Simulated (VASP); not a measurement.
# BN (P6_3mc) in VASP: notebook

The runs below take BN through single point, with r2SCAN.

All numbers are computed with VASP 6.6.1; they aren't measurements. Logs are shortened: lines on timing, memory, paths and dates and some standing lists are left out, and cuts for length are marked.

## (1) The cell of the first run

Symmetry: P6_3mc, No. 186, hexagonal system. Conventional cell: a = 2.452 Å, b = 2.452 Å, c = 4.227 Å, α = 90.00°, β = 90.00°, γ = 120.00°. B (site symmetry 3m) has 4 N at 1.51 to 1.58 Å within 2.0 Å. Within 2.0 Å of N (site symmetry 3m) lie 4 B at 1.51 to 1.58 Å.

## (2) Single point, r2SCAN (strain -0.040 along x and y, +0.000 along z)

The input, POSCAR:

```
BN
1.0
    2.4517820176      0.0000000000      0.0000000000
   -1.2258910088      2.1233055118      0.0000000000
    0.0000000000      0.0000000000      4.2268550000
B N
2 2
Direct
    0.6666666667      0.3333333333      0.9997240000
    0.3333333333      0.6666666667      0.4997240000
    0.6666666667      0.3333333333      0.6252760000
    0.3333333333      0.6666666667      0.1252760000
```

The input, INCAR.step1:

```
ALGO = Normal
EDIFF = 1E-5
ENCUT = 660
GGA = PE
GGA_COMPAT = F
ISMEAR = 0
LASPH = T
LCHARG = F
LREAL = F
LWAVE = T
NBANDS = 16
NELM = 120
PREC = Accurate
SIGMA = 0.05
```

The input, INCAR.step2:

```
ALGO = Normal
EDIFF = 1E-6
ENCUT = 660
GGA_COMPAT = F
ISIF = 2
ISMEAR = 0
ISTART = 1
LASPH = T
LCHARG = F
LMIXTAU = T
LREAL = F
LWAVE = F
METAGGA = R2SCAN
NBANDS = 16
NELM = 120
PREC = Accurate
SIGMA = 0.05
```

The input, KPOINTS:

```
k-points
0
Gamma
  12 12 6
```

Potentials or basis: VASP PAW PBE potentials, release 64 (B, N).

The run is started by

```sh
cat potpaw_PBE.64/B/POTCAR potpaw_PBE.64/N/POTCAR > POTCAR
cp INCAR.step1 INCAR
mpirun -np 1 vasp_std > vasp.out
cp INCAR.step2 INCAR
mpirun -np 1 vasp_std > vasp.out
```

OUTCAR:

```text
EDIFF = 1E-6
   ENCUT = 660
   ISIF = 2
   ISMEAR = 0
   ISTART = 1
   LASPH = T
   LREAL = F
   METAGGA = R2SCAN
   NELM = 120
   PREC = Accurate

 ion  position               nearest neighbor table
   1  0.667  0.333  1.000-   4 1.51   4 1.51   4 1.51   3 1.58
   2  0.333  0.667  0.500-   3 1.51   3 1.51   3 1.51   4 1.58
   3  0.667  0.333  0.625-   2 1.51   2 1.51   2 1.51   1 1.58
   4  0.333  0.667  0.125-   1 1.51   1 1.51   1 1.51   2 1.58

  LATTYP: Found a hexagonal cell.
 ALAT       =     2.4517820176
 C/A-ratio  =     1.7239929854

  Lattice vectors:

 A1 = (   2.4517820176,   0.0000000000,   0.0000000000)
 A2 = (  -1.2258910088,   2.1233055118,   0.0000000000)
 A3 = (   0.0000000000,   0.0000000000,   4.2268550000)

Analysis of symmetry for initial positions (statically):
=====================================================================
 Subroutine PRICEL returns:
 Original cell was already a primitive cell.

 Routine SETGRP: Setting up the symmetry group for a
 hexagonal supercell.

 Subroutine GETGRP returns: Found 12 space group operations
 (whereof  6 operations were pure point group operations)
 out of a pool of 24 trial point group operations.

The static configuration has the point symmetry C_3v.
 The point group associated with its full space group is C_6v.

Analysis of symmetry for dynamics (positions and initial velocities):
=====================================================================
 Subroutine PRICEL returns:
 Original cell was already a primitive cell.

 Routine SETGRP: Setting up the symmetry group for a
 hexagonal supercell.

 Subroutine GETGRP returns: Found 12 space group operations
 (whereof  6 operations were pure point group operations)
 out of a pool of 24 trial point group operations.

The dynamic configuration has the point symmetry C_3v.
 The point group associated with its full space group is C_6v.

 Subroutine INISYM returns: Found 12 space group operations
 (whereof  6 operations are pure point group operations),
 and found     1 'primitive' translations

----------------------------------------------------------------------------------------

                                     Primitive cell

  volume of cell :      22.0045

  direct lattice vectors                    reciprocal lattice vectors
     2.451782018  0.000000000  0.000000000     0.407866602  0.235481892  0.000000000
    -1.225891009  2.123305512  0.000000000     0.000000000  0.470963785  0.000000000
     0.000000000  0.000000000  4.226855000     0.000000000  0.000000000  0.236582518

  length of vectors
     2.451782018  2.451782018  4.226855000     0.470963785  0.470963785  0.236582518

  position of ions in fractional coordinates (direct lattice)
     0.666666667  0.333333333  0.999724000
     0.333333333  0.666666667  0.499724000
     0.666666667  0.333333333  0.625276000
     0.333333333  0.666666667  0.125276000

  ion indices of the primitive-cell ions
   primitive index   ion index
                 1           1
                 2           2
                 3           3
                 4           4

----------------------------------------------------------------------------------------

 KPOINTS: k-points

Automatic generation of k-mesh.
 Grid dimensions read from file:
 generate k-points for:   12   12    6

 Generating k-lattice:

  Cartesian coordinates                     Fractional coordinates (reciprocal lattice)
     0.033988883  0.019623491  0.000000000     0.083333333 -0.000000000  0.000000000
     0.000000000  0.039246982  0.000000000     0.000000000  0.083333333  0.000000000
     0.000000000  0.000000000  0.039430420     0.000000000  0.000000000  0.166666667

  Length of vectors
     0.039246982  0.039246982  0.039430420

  Shift w.r.t. Gamma in fractional coordinates (k-lattice)
     0.000000000  0.000000000  0.000000000

 Subroutine IBZKPT returns following result:
 ===========================================

 Found     76 irreducible k-points:

 Following reciprocal coordinates:
            Coordinates               Weight
  0.000000  0.000000  0.000000      1.000000
  0.083333  0.000000  0.000000      6.000000
  0.166667  0.000000  0.000000      6.000000
  0.250000 -0.000000  0.000000      6.000000
  0.333333 -0.000000  0.000000      6.000000
  0.416667  0.000000  0.000000      6.000000
[... 16 lines left out ...]
  0.250000 -0.000000  0.166667     12.000000
  0.333333 -0.000000  0.166667     12.000000
 [... further k-points ...]
   k-points           NKPTS =     76   k-points in BZ     NKDIM =     76   number of bands    NBANDS=     16
   number of dos      NEDOS =    301   number of ions     NIONS =      4
   total plane-waves  NPLWV =  20736
   dimension x,y,z NGX =    24 NGY =   24 NGZ =   36
   dimension x,y,z NGXF=    48 NGYF=   48 NGZF=   72
   ions per type =               2   2
   NGX,Y,Z   is equivalent  to a cutoff of  16.27, 16.27, 14.16 a.u.
   NGXF,Y,Z  is equivalent  to a cutoff of  32.55, 32.55, 28.32 a.u.
 SYSTEM =  unknown system
   PREC   = accura    normal or accurate (medium, high low for compatibility)
   ISTART =      1    job   : 0-new  1-cont  2-samecut
   ICHARG =      0    charge: 1-file 2-atom 10-const
   ISPIN  =      1    spin polarized calculation?
   LNONCOLLINEAR =      F non collinear calculations
   LSORBIT =      F    spin-orbit coupling
   LASPH  =      T    aspherical Exc in radial PAW
   ENCUT  =  660.0 eV  48.51 Ry    6.96 a.u.   5.14  5.14  8.85*2*pi/ulx,y,z
   NELM   =    120;   NELMIN=  2; NELMDL=  0     # of ELM steps
   EDIFF  = 0.1E-05   stopping-criterion for ELM
   LREAL  =      F    real-space projection
   EDIFFG = 0.1E-04   stopping-criterion for IOM
   NSW    =      0    number of steps for IOM
   IBRION =     -1    ionic relax: 0-MD 1-quasi-New 2-CG
   NFREE  =      0    steps in history (QN), initial steepest desc. (CG)
   ISIF   =      2    stress and relaxation
   ISYM   =      2    0-nonsym 1-usesym 2-fastsym
   POTIM  = 0.5000    time-step for ionic-motion
   TEBEG  =    0.0;   TEEND  =   0.0 temperature during run
   PSTRESS=    0.0 pullay stress
   NELECT =      16.0000    total number of electrons
   NUPDOWN=      -1.0000    fix difference up-down
   EMIN   =  10.00;   EMAX   =-10.00  energy-range for DOS
   EFERMI =   0.00;   METHOD = LEGACY
   ISMEAR =     0;   SIGMA  =   0.05  broadening in eV -4-tet -1-fermi 0-gaus
   EFERMI_NEDOS =   21; number of points for ismear=-14 and -15
   IALGO  =     38    algorithm
   IMIX   =      4    mixing-type and parameters
     AMIX     =   0.40;   BMIX     =  1.00
     AMIX_MAG =   1.60;   BMIX_MAG =  1.00
  volume/ion in A,a.u.               =       5.50        37.12
  Fermi-wavevector in a.u.,A,eV,Ry     =   1.472124  2.781910 29.485835  2.167148
  Thomas-Fermi vector in A             =   2.587176
   LORBIT       =      0    0 simple, 1 ext, 2 COOP (PROOUT), +10 PAW based schemes
   METAGGA = R2SCAN    functional components
   LHFCALC =     F    Hartree Fock is set to
   AEXX    =    0.0000 exact exchange contribution
   IVDW    =     0    specifies the selected vdW correction
   LEPSILON=     F    determine dielectric tensor
   LRPA    =     F    only Hartree local field effects (RPA)
 non-spin polarized calculation
 Gauss-broadening in eV      SIGMA  =   0.05
  energy-cutoff  :      660.00
  volume of cell :       22.00
 maximum number of plane-waves:       860
 NGX is ok and might be reduce to    24

 number of electron      16.0000001 magnetization

 Free energy of the ion-electron system (eV)
  ---------------------------------------------------
  ext. energy  EPLUGINS =         0.00000000
  ---------------------------------------------------
  free energy    TOTEN  =       -38.02205515 eV

  energy without entropy =      -38.02205515  energy(sigma->0) =      -38.02205515

 E-fermi :   8.6942     XC(G=0): -14.0191

 val. band max:        8.3815964827   @ k =   0.0000   0.0000   0.0000
 cond. band min:      13.8053336063   @ k =   0.3333   0.3333   0.0000
 fundamental gap:      5.4237371236
 Fermi energy:         8.6941509343

 k-point     1 :       0.0000    0.0000    0.0000
  band No.  band energies     occupation
      1     -14.0244      2.00000
      2      -9.8439      2.00000
      3      -3.7958      2.00000
      4       6.3326      2.00000
      5       6.3326      2.00000
      6       7.8431      2.00000
[... 8 lines left out ...]
     15      21.7091      0.00000
     16      26.1974      0.00000

 k-point     2 :       0.0833    0.0000    0.0000
  band No.  band energies     occupation
      1     -13.8535      2.00000
      2      -9.7059      2.00000
      3      -3.6251      2.00000
      4       5.5552      2.00000
      5       6.0044      2.00000
      6       7.6777      2.00000
[... 8 lines left out ...]
     15      22.2810      0.00000
     16      25.9137      0.00000

 k-point     3 :       0.1667    0.0000    0.0000
  band No.  band energies     occupation
      1     -13.3461      2.00000
      2      -9.3070      2.00000
      3      -3.1190      2.00000
      4       3.6707      2.00000
      5       5.2373      2.00000
      6       6.1167      2.00000
[... 8 lines left out ...]
     15      23.6917      0.00000
     16      25.1802      0.00000

 k-point     4 :       0.2500   -0.0000    0.0000
  band No.  band energies     occupation
      1     -12.5203      2.00000
      2      -8.7072      2.00000
      3      -2.3016      2.00000
      4       1.4112      2.00000
      5       4.0888      2.00000
      6       4.3818      2.00000
[... 8 lines left out ...]
     15      25.3280      0.00000
     16      25.9363      0.00000
[... 324 lines left out ...]
 k-point    22 :       0.1667    0.0000    0.1667
  band No.  band energies     occupation
      1     -13.1785      2.00000
      2      -9.8226      2.00000
      3      -2.3097      2.00000
      4       3.8087      2.00000
      5       5.3678      2.00000
      6       5.7033      2.00000
[... 8 lines left out ...]
     15      23.6635      0.00000
     16      25.2088      0.00000

 k-point    23 :       0.2500   -0.0000    0.1667
  band No.  band energies     occupation
      1     -12.3578      2.00000
      2      -9.1717      2.00000
      3      -1.6115      2.00000
      4       1.6045      2.00000
      5       3.6986      2.00000
      6       4.5199      2.00000
[... 8 lines left out ...]
     15      24.9621      0.00000
     16      25.9620      0.00000

 k-point    24 :       0.3333   -0.0000    0.1667
  band No.  band energies     occupation
      1     -11.2686      2.00000
      2      -8.4378      2.00000
      3      -1.2692      2.00000
      4       0.1137      2.00000
      5       1.6427      2.00000
      6       3.8065      2.00000
[... 8 lines left out ...]
     15      26.5459      0.00000
     16      26.8423      0.00000

 [... further k-points ...]

------------------------ aborting loop because EDIFF is reached ----------------------------------------

  FORCE on cell =-STRESS in cart. coord.  units (eV):
  Direction    XX          YY          ZZ          XY          YZ          ZX
  --------------------------------------------------------------------------------------
  -------------------------------------------------------------------------------------
  Total        6.7424505      6.7424505      0.1356785      0.0000000      0.0000000      0.0000000
  in kB      490.9267063    490.9267063      9.8789283      0.0000000      0.0000000      0.0000000
  external PRESSURE =     330.5774470 kB  Pullay stress =       0.0000000 kB

 VOLUME and BASIS-vectors are now :
 -----------------------------------------------------------------------------
  energy-cutoff  :      660.00
  volume of cell :       22.00
      direct lattice vectors                 reciprocal lattice vectors
     2.451782018  0.000000000  0.000000000     0.407866602  0.235481892  0.000000000
    -1.225891009  2.123305512  0.000000000     0.000000000  0.470963785  0.000000000
     0.000000000  0.000000000  4.226855000     0.000000000  0.000000000  0.236582518

 POSITION                                       TOTAL-FORCE (eV/Angst)
 -----------------------------------------------------------------------------------
      1.22589      0.70777      4.22569        -0.000000     -0.000000     -0.121648
     -0.00000      1.41554      2.11226         0.000000     -0.000000     -0.121648
      1.22589      0.70777      2.64295        -0.000000      0.000000      0.121648
     -0.00000      1.41554      0.52952         0.000000     -0.000000      0.121648
 -----------------------------------------------------------------------------------
    total drift:                               -0.000000     -0.000000      0.000092

  FREE ENERGIE OF THE ION-ELECTRON SYSTEM (eV)
  ---------------------------------------------------
  free  energy   TOTEN  =       -38.0220551541 eV

  energy  without entropy=      -38.0220551541  energy(sigma->0) =      -38.02205515
```

Wall time 2.5 min (1 thread of Intel Xeon (Emerald Rapids), shared host); peak memory 0.17 GiB.

Results:

| Quantity | Value |
| --- | --- |
| Free energy | -38.0221 eV |
| Pressure | 33.1 GPa |
| Largest force | 0.122 eV/Å |
| Band gap on the k mesh | 5.42 eV (least direct gap 8.26 eV) |

Forces in eV/Å, atoms in the order of the input:
```
B    0.000  0.000 -0.122
B    0.000  0.000 -0.122
N    0.000  0.000  0.122
N    0.000  0.000  0.122
```

Caveat: the cell differs from its parent crystal (strain -0.040 along x and y, +0.000 along z); the stress differs along the axes, from 1 to 49 GPa; the PAW data sets were made with another functional, which shifts forces and pressure a little. A k mesh can miss the band edges.

## (3) Single point, r2SCAN (strain -0.080 along x and y, -0.080 along z)

The input, POSCAR:

```
BN
1.0
    2.3496244336      0.0000000000      0.0000000000
   -1.1748122168      2.0348344488      0.0000000000
    0.0000000000      0.0000000000      3.8887066000
B N
2 2
Direct
    0.6666666667      0.3333333333      0.9997240000
    0.3333333333      0.6666666667      0.4997240000
    0.6666666667      0.3333333333      0.6252760000
    0.3333333333      0.6666666667      0.1252760000
```

The input, INCAR.step1:

```
PREC = Accurate ; ENCUT = 660
ISMEAR = 0 ; SIGMA = 0.05
LREAL = F ; LASPH = T
NELM = 120 ; NBANDS = 16
GGA = PE ; ALGO = Normal
EDIFF = 1E-5 ; LWAVE = T
LCHARG = F ; GGA_COMPAT = F
```

The input, INCAR.step2:

```
PREC = Accurate ; ENCUT = 660
EDIFF = 1E-6 ; ISMEAR = 0
SIGMA = 0.05 ; LREAL = F
LASPH = T ; NELM = 120
ALGO = Normal ; ISIF = 2
LWAVE = F ; LCHARG = F
METAGGA = R2SCAN ; LMIXTAU = T
NBANDS = 16 ; ISTART = 1
GGA_COMPAT = F
```

The input, KPOINTS:

```
Automatic mesh
0
Gamma
  12 12 6
```

Potentials or basis: VASP PAW PBE potentials, release 64 (B, N).

The run is started by

```sh
cat potpaw_PBE.64/B/POTCAR potpaw_PBE.64/N/POTCAR > POTCAR
cp INCAR.step1 INCAR
mpirun -np 1 vasp_std > vasp.out
cp INCAR.step2 INCAR
mpirun -np 1 vasp_std > vasp.out
```

Wall time 1.7 min (1 thread of Intel Xeon (Emerald Rapids), shared host); peak memory 0.16 GiB.

It converged, with:

- Free energy: -36.3565 eV
- Pressure: 145.2 GPa
- Largest force: 0.220 eV/Å
- Band gap on the k mesh: 5.21 eV (least direct gap 10.06 eV)

Forces in eV/Å, atoms in the order of the input:
```
B    0.000  0.000 -0.220
B    0.000  0.000 -0.220
N    0.000  0.000  0.220
N    0.000  0.000  0.220
```

Stress tensor (GPa, compression positive):
```
144.76   0.00   0.00
  0.00 144.76   0.00
  0.00   0.00 145.95
```

Levels at points of the mesh, in eV from the valence-band top:
```tsv
k point	band 4	band 5	band 6	band 7	band 8	band 9	band 10	band 11	band 12	band 13
(0.00, 0.00, 0.00)	-2.80	-2.80	-0.38	0.00	0.00	10.06	10.06	10.59	13.50	14.68
(0.50, 0.00, 0.00)	-9.79	-8.74	-6.58	-5.90	-2.78	8.20	9.34	12.64	14.22	17.36
(0.00, 0.00, 0.50)	-7.15	-1.56	-1.56	-1.56	-1.56	12.00	12.00	12.00	12.00	12.58
(0.50, 0.00, 0.50)	-12.68	-4.99	-4.99	-4.64	-4.64	8.06	8.06	12.41	12.41	17.88
```

Caveat: the cell differs from its parent crystal (strain -0.080 along x and y, -0.080 along z); the cell stands under pressure; the PAW data sets were made with another functional, which shifts forces and pressure a little.

## (4) Single point, r2SCAN (strain +0.040 along x and y, +0.040 along z)

The input, POSCAR:

```
BN
1.0
    2.6560971858      0.0000000000      0.0000000000
   -1.3280485929      2.3002476378      0.0000000000
    0.0000000000      0.0000000000      4.3959292000
B N
2 2
Direct
    0.6666666667      0.3333333333      0.9997240000
    0.3333333333      0.6666666667      0.4997240000
    0.6666666667      0.3333333333      0.6252760000
    0.3333333333      0.6666666667      0.1252760000
```

The input, INCAR.step1:

```
SYSTEM = BN
ALGO = Normal ; EDIFF = 1E-5
ENCUT = 660 ; GGA = PE
GGA_COMPAT = .False. ; ISMEAR = 0
LASPH = .True. ; LCHARG = .False.
LREAL = .False. ; LWAVE = .True.
NBANDS = 16 ; NELM = 120
PREC = Accurate ; SIGMA = 0.05
```

The input, INCAR.step2:

```
SYSTEM = BN
ALGO = Normal ; EDIFF = 1E-6
ENCUT = 660 ; GGA_COMPAT = .False.
ISIF = 2 ; ISMEAR = 0
ISTART = 1 ; LASPH = .True.
LCHARG = .False. ; LMIXTAU = .True.
LREAL = .False. ; LWAVE = .False.
METAGGA = R2SCAN ; NBANDS = 16
NELM = 120 ; PREC = Accurate
SIGMA = 0.05
```

The input, KPOINTS:

```
k-points
0
Gamma
  12 12 6
  0 0 0
```

The run is started by

```sh
cat potpaw_PBE.64/B/POTCAR potpaw_PBE.64/N/POTCAR > POTCAR
cp INCAR.step1 INCAR
mpirun -np 1 vasp_std > vasp.out
cp INCAR.step2 INCAR
mpirun -np 1 vasp_std > vasp.out
```

Wall time 2 min (1 thread of Intel Xeon 8481C, shared host); peak memory 0.18 GiB.

Results (log left out):

* Free energy: -37.8431 eV
* Pressure: -39.3 GPa
* Largest force: 0.101 eV/Å
* Band gap on the k mesh: 5.84 eV (least direct gap 8.24 eV)

Forces on the atoms (eV/Å):
```
B    0.000  0.000  0.101
B    0.000  0.000  0.101
N    0.000  0.000 -0.101
N    0.000  0.000 -0.101
```

Stress tensor (GPa, compression positive):
```
-39.04   0.00   0.00
  0.00 -39.04   0.00
  0.00   0.00 -39.94
```

Levels at points of the mesh, in eV from the valence-band top:
```
           k point  band 4  band 5  band 6  band 7  band 8  band 9  band 10  band 11  band 12  band 13
(0.00, 0.00, 0.00)   -1.94   -1.94   -0.24    0.00    0.00    8.34     8.52     8.52     8.63     9.71
(0.50, 0.00, 0.00)   -7.43   -6.47   -4.55   -3.92   -1.93    6.79     8.14    10.65    10.73    12.58
(0.00, 0.00, 0.50)   -5.44   -1.07   -1.07   -1.07   -1.07    8.96     8.96     9.97     9.97     9.97
(0.50, 0.00, 0.50)   -9.39   -3.43   -3.43   -3.32   -3.32    6.64     6.64     9.80     9.80    13.99
```

Caveat: the cell differs from its parent crystal (strain +0.040 along x and y, +0.040 along z); the cell stands under tension; the PAW data sets were made with another functional, which shifts forces and pressure a little. A k mesh can miss the band edges.

## (5) Overview

| cell | gap on the mesh (eV) | pressure (GPa) | largest force (eV/Å) |
| --- | --- | --- | --- |
| a = 2.452, b = 2.452, c = 4.227 Å, angles 90.0, 90.0, 120.0°, 4 atoms | 5.42 | 33.1 | 0.12 |
| a = 2.350, b = 2.350, c = 3.889 Å, angles 90.0, 90.0, 120.0°, 4 atoms | 5.21 | 145.2 | 0.22 |
| a = 2.656, b = 2.656, c = 4.396 Å, angles 90.0, 90.0, 120.0°, 4 atoms | 5.84 | -39.3 | 0.10 |

Alike in all rows: task single point; level r2SCAN; potentials or basis VASP PAW PBE potentials, release 64 (B, N); no spin polarisation; k mesh 12 × 12 × 6; cutoff (eV) 660; smearing gaussian 0.05 eV.

Caveats: the PAW data sets were made with another functional, which shifts forces and pressure a little; the stress differs along the axes, from 1 to 49 GPa (at least some runs); the cell stands under pressure (at least some runs); the cell stands under tension (at least some runs).

Absolute energies hang on the potentials; compare differences alone.
